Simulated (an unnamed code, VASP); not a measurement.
## Rh in VASP and in the unnamed code

```
Rh
1.0
     2.62269    0.00000    0.00000
    -1.31135    2.27132    0.00000
     0.00000    0.00000    8.57238
Rh
4
Direct
  0.00000 0.00000 0.00000
  0.33333 0.66667 0.25000
  0.00000 0.00000 0.50000
  0.66667 0.33333 0.75000
```

Alike in both runs: task single point; functional r2SCAN; k mesh 10 × 10 × 3; no spin polarisation.

|  | VASP | unnamed code |
| --- | --- | --- |
| version | VASP 6.6.1 | unnamed code |
| potentials or method | VASP PAW PBE potentials, release 64 (Rh_sv_GW), cutoff 680 eV | plane waves, PAW |
| occupations | methfessel-paxton of order 1, width 0.1 eV | methfessel-paxton of order 1 |
| valence electrons in the cell | 68 | 68 |

|  | VASP | unnamed code | unnamed code less VASP |
| --- | --- | --- | --- |
| pressure (GPa) | 24.7 | 24.7 | +0.01 |
| traceless stress, the component that is largest in VASP (GPa) | 0.56 | 0.60 | +0.036 |

VASP's potentials were made for PBE, not for r2SCAN. The unnamed code's warnings: structure snapped to symmetry.

Run times:

- unnamed code: 7.9 s of wall time on 1 thread of an Arm Neoverse V2.

Each time is that of a single run on a shared host, so it is rough. A run may also have computed things that aren't shown. The unnamed code was a development build. These times show the scale of the cost.
